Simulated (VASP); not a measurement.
# Li3OF (Pm-3m) in VASP: elastic constants with PBE

Aim: the elastic constants of Li3OF with PBE.

Program: VASP 6.6.1. These are calculated values, not measurements. Logs are shortened: lines on timing, memory, paths and dates and some standing lists are left out, and cuts for length are marked.

## (1) The cell of the first run

Symmetry: Pm-3m, No. 221, cubic system. The conventional cell has a = 3.612 Å, b = 3.612 Å, c = 3.612 Å, α = 90.00°, β = 90.00°, γ = 90.00°. Within 3.4 Å of O (site symmetry m-3m) lie 12 Li at 2.55 Å and 8 F at 3.13 Å. Within 2.4 Å of F (site symmetry m-3m) lie 6 Li at 1.81 Å. Within 2.4 Å of Li (site symmetry 4/mmm) lie 2 F at 1.81 Å.

## (2) Elastic constants, PBE

Input file INCAR:

```
PREC = Accurate ; ENCUT = 600
EDIFF = 1E-8 ; ISMEAR = 0
SIGMA = 0.01 ; LREAL = False
LASPH = True ; NELM = 60
ALGO = Normal ; ISIF = 3
LWAVE = False ; LCHARG = True
GGA = PE ; IBRION = 6
NFREE = 2 ; POTIM = 0.015
NSW = 1
```

Input file KPOINTS:

```
Automatic mesh
0
Gamma
  6 6 6
```

Input file POSCAR:

```
Li3OF
1.0
    3.6118000000      0.0000000000      0.0000000000
    0.0000000000      3.6118000000      0.0000000000
    0.0000000000      0.0000000000      3.6118000000
O F Li
1 1 3
Direct
    0.0000000000      0.0000000000      0.0000000000
    0.5000000000      0.5000000000      0.5000000000
    0.5000000000      0.5000000000      0.0000000000
    0.5000000000      0.0000000000      0.5000000000
    0.0000000000      0.5000000000      0.5000000000
```

Potentials or basis: VASP PAW PBE potentials, release 64 (O, F, Li_sv).

On the command line:

```
$ cat potpaw_PBE.64/O/POTCAR potpaw_PBE.64/F/POTCAR potpaw_PBE.64/Li_sv/POTCAR > POTCAR
$ mpirun -np 1 vasp_std > vasp.out
```

OUTCAR:

```text
PREC = Accurate
   ENCUT = 600
   EDIFF = 1E-8
   ISMEAR = 0
   LREAL = False
   LASPH = True
   NELM = 60
   ISIF = 3
   GGA = PE
   IBRION = 6
   NFREE = 2
   POTIM = 0.015
   NSW = 1

 ion  position               nearest neighbor table
   1  0.000  0.000  0.000-
   2  0.500  0.500  0.500-   3 1.81   4 1.81   5 1.81   3 1.81   4 1.81   5 1.81
   3  0.500  0.500  0.000-   2 1.81   2 1.81   5 2.55   4 2.55   4 2.55   5 2.55   4 2.55   4 2.55
                             5 2.55   5 2.55
   4  0.500  0.000  0.500-   2 1.81   2 1.81   5 2.55   3 2.55   3 2.55   3 2.55   5 2.55   3 2.55
                             5 2.55   5 2.55
   5  0.000  0.500  0.500-   2 1.81   2 1.81   4 2.55   3 2.55   4 2.55   3 2.55   3 2.55   4 2.55
                             3 2.55   4 2.55

  LATTYP: Found a simple cubic cell.
 ALAT       =     3.6118000000

  Lattice vectors:

 A1 = (   3.6118000000,   0.0000000000,   0.0000000000)
 A2 = (   0.0000000000,   3.6118000000,   0.0000000000)
 A3 = (   0.0000000000,   0.0000000000,   3.6118000000)

Analysis of symmetry for initial positions (statically):
=====================================================================
 Subroutine PRICEL returns:
 Original cell was already a primitive cell.

 Routine SETGRP: Setting up the symmetry group for a
 simple cubic supercell.

 Subroutine GETGRP returns: Found 48 space group operations
 (whereof 48 operations were pure point group operations)
 out of a pool of 48 trial point group operations.

The static configuration has the point symmetry O_h .

Analysis of symmetry for dynamics (positions and initial velocities):
=====================================================================
 Subroutine PRICEL returns:
 Original cell was already a primitive cell.

 Routine SETGRP: Setting up the symmetry group for a
 simple cubic supercell.

 Subroutine GETGRP returns: Found 48 space group operations
 (whereof 48 operations were pure point group operations)
 out of a pool of 48 trial point group operations.

The dynamic configuration has the point symmetry O_h .

 Subroutine INISYM returns: Found 48 space group operations
 (whereof 48 operations are pure point group operations),
 and found     1 'primitive' translations

----------------------------------------------------------------------------------------

                                     Primitive cell

  volume of cell :      47.1163

  direct lattice vectors                    reciprocal lattice vectors
     3.611800000  0.000000000  0.000000000     0.276870259  0.000000000  0.000000000
     0.000000000  3.611800000  0.000000000     0.000000000  0.276870259  0.000000000
     0.000000000  0.000000000  3.611800000     0.000000000  0.000000000  0.276870259

  length of vectors
     3.611800000  3.611800000  3.611800000     0.276870259  0.276870259  0.276870259

  position of ions in fractional coordinates (direct lattice)
     0.000000000  0.000000000  0.000000000
     0.500000000  0.500000000  0.500000000
     0.500000000  0.500000000  0.000000000
     0.500000000  0.000000000  0.500000000
     0.000000000  0.500000000  0.500000000

  ion indices of the primitive-cell ions
   primitive index   ion index
                 1           1
                 2           2
                 3           3
                 4           4
                 5           5

----------------------------------------------------------------------------------------

 KPOINTS: Automatic mesh

Automatic generation of k-mesh.
 Grid dimensions read from file:
 generate k-points for:    6    6    6

 Generating k-lattice:

  Cartesian coordinates                     Fractional coordinates (reciprocal lattice)
     0.046145043  0.000000000  0.000000000     0.166666667  0.000000000  0.000000000
     0.000000000  0.046145043  0.000000000     0.000000000  0.166666667  0.000000000
     0.000000000  0.000000000  0.046145043     0.000000000  0.000000000  0.166666667

  Length of vectors
     0.046145043  0.046145043  0.046145043

[... 74 lines left out ...]
   LHFCALC =     F    Hartree Fock is set to
   AEXX    =    0.0000 exact exchange contribution
   IVDW    =     0    specifies the selected vdW correction
   LEPSILON=     F    determine dielectric tensor
   LRPA    =     F    only Hartree local field effects (RPA)
 finite differences with symmetry
 non-spin polarized calculation
 Gauss-broadening in eV      SIGMA  =   0.01
  energy-cutoff  :      600.00
  volume of cell :       47.12
 maximum number of plane-waves:      1596
 NGX is ok and might be reduce to    30
   NGX = 15   NGY = 15   NGZ = 15

--------------------------------------- Ionic step        1  -------------------------------------------

 number of electron      21.9999950 magnetization

 Free energy of the ion-electron system (eV)
  ---------------------------------------------------
  ext. energy  EPLUGINS =         0.00000000
  ---------------------------------------------------
  free energy    TOTEN  =       -21.99529702 eV

  energy without entropy =      -21.99529702  energy(sigma->0) =      -21.99529702

------------------------ aborting loop because EDIFF is reached ----------------------------------------

  FORCE on cell =-STRESS in cart. coord.  units (eV):
  Direction    XX          YY          ZZ          XY          YZ          ZX
  --------------------------------------------------------------------------------------
  -------------------------------------------------------------------------------------
  Total       -0.9390620     -0.9390620     -0.9390620     -0.0000000     -0.0000000      0.0000000
  in kB      -31.9325614    -31.9325614    -31.9325614     -0.0000000     -0.0000000      0.0000000
  external PRESSURE =     -31.9325614 kB  Pullay stress =       0.0000000 kB
[... 98 lines left out ...]
  FREE ENERGIE OF THE ION-ELECTRON SYSTEM (eV)
  ---------------------------------------------------
  free  energy   TOTEN  =       -22.0041513502 eV

  energy  without entropy=      -22.0041513502  energy(sigma->0) =      -22.00415135

[... ionic steps 4 to 18 ...]

--------------------------------------- Ionic step       19  -------------------------------------------

 number of electron      21.9999954 magnetization

------------------------ aborting loop because EDIFF is reached ----------------------------------------
[... 73 lines left out ...]
--------------------------------------- Ionic step       21  -------------------------------------------

 number of electron      21.9999954 magnetization

 Free energy of the ion-electron system (eV)
  ---------------------------------------------------
  ext. energy  EPLUGINS =         0.00000000
  ---------------------------------------------------
  free energy    TOTEN  =       -21.99396364 eV

  energy without entropy =      -21.99396364  energy(sigma->0) =      -21.99396364

 E-fermi :   1.9307     XC(G=0):  -9.3328

 val. band max:        1.8748876471   @ k =   0.0000   0.5000   0.5000
 cond. band min:       5.3917853938   @ k =   0.0000   0.0000   0.0000
 fundamental gap:      3.5168977467
 Fermi energy:         1.9306734913

 k-point     1 :       0.0000    0.0000    0.0000
  band No.  band energies     occupation
      1     -43.4472      2.00000
      2     -43.2891      2.00000
      3     -43.2890      2.00000
      4     -23.2870      2.00000
      5     -13.0242      2.00000
      6      -5.3864      2.00000
      7      -5.3864      2.00000
      8      -5.3859      2.00000
      9       1.5856      2.00000
     10       1.5857      2.00000
     11       1.5857      2.00000
     12       5.3918      0.00000
     13      11.7392      0.00000
     14      11.7405      0.00000
[... 401 lines left out ...]
      2     -43.3006      2.00000
      3     -43.2933      2.00000
      4     -23.3300      2.00000
      5     -13.0007      2.00000
      6      -5.3336      2.00000
      7      -5.2878      2.00000
      8      -5.2265      2.00000
      9       1.1493      2.00000
     10       1.3242      2.00000
     11       1.6185      2.00000
     12       6.1125      0.00000
     13      10.6390      0.00000
     14      11.0053      0.00000
     15      12.0192      0.00000

 [... further k-points ...]
[... 5 lines left out ...]
  --------------------------------------------------------------------------------------
  -------------------------------------------------------------------------------------
  Total       -0.9383895     -0.9383895     -0.9317070      0.0000000      0.0000000      0.0000000
  in kB      -31.9096924    -31.9096924    -31.6824580      0.0000000      0.0000000      0.0000000
  external PRESSURE =     -31.8339476 kB  Pullay stress =       0.0000000 kB
[... 20 lines left out ...]
  FREE ENERGIE OF THE ION-ELECTRON SYSTEM (eV)
  ---------------------------------------------------
  free  energy   TOTEN  =       -21.9939636389 eV

  energy  without entropy=      -21.9939636389  energy(sigma->0) =      -21.99396364

 INTERNAL STRAIN TENSORS FROM STRAINED CELLS
 ============================================

 INTERNAL STRAIN TENSOR FOR ION    1 for displacements in x,y,z  (eV/Angst):
          X           Y           Z          XY          YZ          ZX
  --------------------------------------------------------------------------------
  x     0.00000     0.00000     0.00000     0.00000     0.00000    -0.00000
  y     0.00000     0.00000     0.00000     0.00000     0.00000     0.00000
  z     0.00000     0.00000     0.00000     0.00000    -0.00000     0.00000

 INTERNAL STRAIN TENSORS FROM DISPLACED ATOMS
 ============================================

 INTERNAL STRAIN TENSOR FOR ION    1 for displacements in x,y,z  (eV/Angst):
          X           Y           Z          XY          YZ          ZX
  --------------------------------------------------------------------------------
  x     0.00000     0.00000     0.00000     0.00000     0.00000     0.00000
  y     0.00000     0.00000     0.00000     0.00000     0.00000     0.00000
  z     0.00000     0.00000     0.00000     0.00000     0.00000     0.00000

 INTERNAL STRAIN TENSOR FOR ION    5 for displacements in x,y,z  (eV/Angst):
          X           Y           Z          XY          YZ          ZX
  --------------------------------------------------------------------------------
  x     0.00000     0.00000     0.00000     0.00000     0.00000     0.00000
  y     0.00000     0.00000     0.00000     0.00000     0.00000     0.00000
  z     0.00000     0.00000     0.00000     0.00000     0.00000     0.00000

 Eigenvectors and eigenvalues of the dynamical matrix
 ----------------------------------------------------

   1 f  =   22.084588 THz   138.761560 2PiTHz  736.662566 cm-1    91.334477 meV
             X         Y         Z           dx          dy          dz
      0.000000  0.000000  0.000000     0.050826   -0.007286    0.000000
      1.805900  1.805900  1.805900     0.366572   -0.052548   -0.000000
      1.805900  1.805900  0.000000     0.109032   -0.015630    0.000000
      1.805900  0.000000  1.805900     0.109032    0.129739    0.000000
      0.000000  1.805900  1.805900    -0.905058   -0.015630   -0.000000
[... 105 lines left out ...]
  15 f/i=    8.250876 THz    51.841784 2PiTHz  275.219604 cm-1    34.122867 meV
             X         Y         Z           dx          dy          dz
      0.000000  0.000000  0.000000    -0.014437   -0.047151    0.681468
      1.805900  1.805900  1.805900    -0.000761   -0.002485    0.035918
      1.805900  1.805900  0.000000     0.010845    0.035420   -0.070525
      1.805900  0.000000  1.805900     0.010845    0.004880   -0.511922
      0.000000  1.805900  1.805900     0.001494    0.035420   -0.511922

--------------------------------------------------------------------------------------------------------

 ELASTIC MODULI CONTR FROM IONIC RELAXATION (kBar)
 Direction    XX          YY          ZZ          XY          YZ          ZX
 --------------------------------------------------------------------------------
 XX           0.0000      0.0000      0.0000      0.0000      0.0000      0.0000
 YY           0.0000      0.0000      0.0000      0.0000      0.0000      0.0000
 ZZ           0.0000      0.0000      0.0000      0.0000      0.0000      0.0000
 XY           0.0000      0.0000      0.0000      0.0000      0.0000      0.0000
 YZ           0.0000      0.0000      0.0000      0.0000      0.0000      0.0000
 ZX           0.0000      0.0000      0.0000      0.0000      0.0000      0.0000
 --------------------------------------------------------------------------------

 TOTAL ELASTIC MODULI (kBar)
 Direction    XX          YY          ZZ          XY          YZ          ZX
 --------------------------------------------------------------------------------
 XX        1535.7510     75.1744     75.1744     -0.0000     -0.0000      0.0000
 YY          75.1744   1535.7510     75.1744     -0.0000     -0.0000      0.0000
 ZZ          75.1744     75.1744   1535.7510     -0.0000     -0.0000      0.0000
 XY          -0.0000     -0.0000     -0.0000    292.4515      0.0000      0.0000
 YZ          -0.0000     -0.0000     -0.0000      0.0000    292.4515      0.0000
 ZX           0.0000      0.0000      0.0000      0.0000      0.0000    292.4515
 --------------------------------------------------------------------------------
```

Wall time 8.8 min (1 thread of Intel Xeon Platinum 8488C (Sapphire Rapids), shared host); peak memory 0.25 GiB.

Results:

```yaml
Elastic_constants_C11_C12_C44: 150, 4, 29 GPa
Voigt_bulk_modulus: 53 GPa
Highest_phonon_frequency_at_Γ_LO-TO_splitting_left_out: 737 cm⁻¹
Most_unstable_mode: 275i cm⁻¹
```

Phonon frequencies in cm⁻¹ (negative: imaginary):
```csv
q point,frequencies
"(0.000, 0.000, 0.000)",-275 -275 -275 -219 -219 -219 -2 -2 -2 347 347 347 737 737 737
```

Elastic tensor in Voigt notation (GPa, in the Cartesian axes of the cell as first typed):
```
150   4   4   0   0   0
  4 150   4   0   0   0
  4   4 150   0   0   0
  0   0   0  29   0   0
  0   0   0   0  29   0
  0   0   0   0   0  29
```

Clamped-ion elastic tensor (GPa):
```
150   4   4   0   0   0
  4 150   4   0   0   0
  4   4 150   0   0   0
  0   0   0  29   0   0
  0   0   0   0  29   0
  0   0   0   0   0  29
```

Note on the elastic constants: the cell is under a tension of 3.2 GPa (a pressure of −3.2 GPa), the mean of the first three numbers on the first "in kB" line of OUTCAR. VASP's IBRION = 6 tables leave the pressure out of the nine constants of the upper-left block (C11, C12, …, C33). This is a convention, and it matters only for a stressed cell: the moduli and the test of stability need the slopes of stress against strain, which include it. So 3.2 GPa was taken from those nine, and the others, such as C44, are unchanged. That makes C11 150 GPa in place of 154, and the Voigt bulk modulus 53 GPa in place of 56. The table in the OUTCAR excerpt is as VASP printed it.

Caveat: the cell is under stress, which shifts elastic constants; the cutoff is under 1.25 times the usual one of these potentials, so pressure, stress and relaxed cells hold a basis-set (Pulay) error; some modes are imaginary.
